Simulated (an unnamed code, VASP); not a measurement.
**Two plane-wave programs on BN**

```
CELL_PARAMETERS angstrom
2.21463 0.00000 0.00000
-1.10732 2.15498 0.00000
0.00000 0.00000 6.49527
ATOMIC_POSITIONS crystal
B 0.32127 0.64254 0.25000
B 0.67873 0.35746 0.75000
N 0.35650 0.71300 0.75000
N 0.64350 0.28700 0.25000
```

Change from the starting cell: normal strain along x -0.1100, normal strain along z +0.0000.

Alike in both runs: functional LDA; k mesh 12 × 12 × 4; occupations gaussian, width 0.05 eV; no spin polarisation.

The unnamed code relaxed the structure, and its values are those at the end. VASP's run is a single point on that final structure, the one shown.

```csv
,VASP,unnamed code
version,VASP 6.6.1,unnamed code
potentials or method,"VASP PAW LDA potentials, release 64 (B, N), cutoff 520 eV","scalar-relativistic, plane waves, PAW"
valence electrons in the cell,16,16
```

```csv
,VASP,unnamed code,unnamed code less VASP
gap on the k mesh at the Fermi level (eV),3.45,3.46,+0.012
least direct gap on the mesh (eV),4.57,4.59,+0.014
pressure (GPa),57.2,56.5,-0.65
rms of the force components (eV/Å),0.006,0.000,-0.0063
```

LDA's correlation is that of Perdew and Zunger in VASP and of Perdew and Wang (1992) in the unnamed code. Both programs put the cell under a high pressure, so it lies far from rest at this level. The unnamed code's warnings: stress scf threshold loose.

Cost of the runs:

|  | unnamed code | VASP |
| --- | --- | --- |
| wall time | 9.2 s | not given |
| run on | 1 thread | 1 core |
| processor | Intel Xeon 6975P-C (Granite Rapids) | AMD EPYC 9R45 (Zen 5) |
| launch command | `dft run input.yaml --threads 1 --pin off --max-ram 2048MiB --backend cpu --events-out ev --progress --plain --runs-dir out` | `mpirun -np 1 vasp_std > vasp.out` |

Each run was timed once on a shared host, so it is rough. The unnamed code's time covers its whole relaxation, of 5 steps. The unnamed code was a development build.
